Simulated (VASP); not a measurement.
Here is a VASP 6.6.1 calculation.

File INCAR:

```
SYSTEM = Pt
PREC = Accurate ; ENCUT = 500
EDIFF = 1E-6 ; ISMEAR = 0
SIGMA = 0.1 ; LREAL = .False.
LASPH = .True. ; NELM = 120
ALGO = Normal ; ISIF = 2
LWAVE = .False. ; LCHARG = .True.
GGA = CA ; LELF = .True.
LVHAR = .True. ; NBANDS = 11
GGA_COMPAT = .False.
```

KPOINTS

```
Automatic mesh
0
Gamma
  20 20 20
  0 0 0
```

POSCAR

```
Pt
1.0
    0.0000000000      1.7425723225      1.7425723225
    1.7425723225      0.0000000000      1.7425723225
    1.7425723225      1.7425723225      0.0000000000
Pt
1
Direct
    0.0000000000      0.0000000000      0.0000000000
```

Potentials or basis: VASP PAW LDA potentials, release 64 (Pt).

Run with:

```bash
$ cat potpaw_LDA.64/Pt/POTCAR > POTCAR
$ mpirun -np 1 vasp_std > vasp.out
```

Q: What does it give for the pressure?

A: 246.1 GPa.

Q: What does it give for the band gap on the k mesh?

A: Zero (bands 5 and 6 overlap by 4.17 eV).

Caveat: the cell stands under pressure; spin-orbit coupling is left out, which moves the levels of the heavy elements.

Timing: the LDA single point behind this needed 13 s of wall time on one MPI rank of Intel Xeon 8481C. The host was shared with other jobs, which can slow a run.
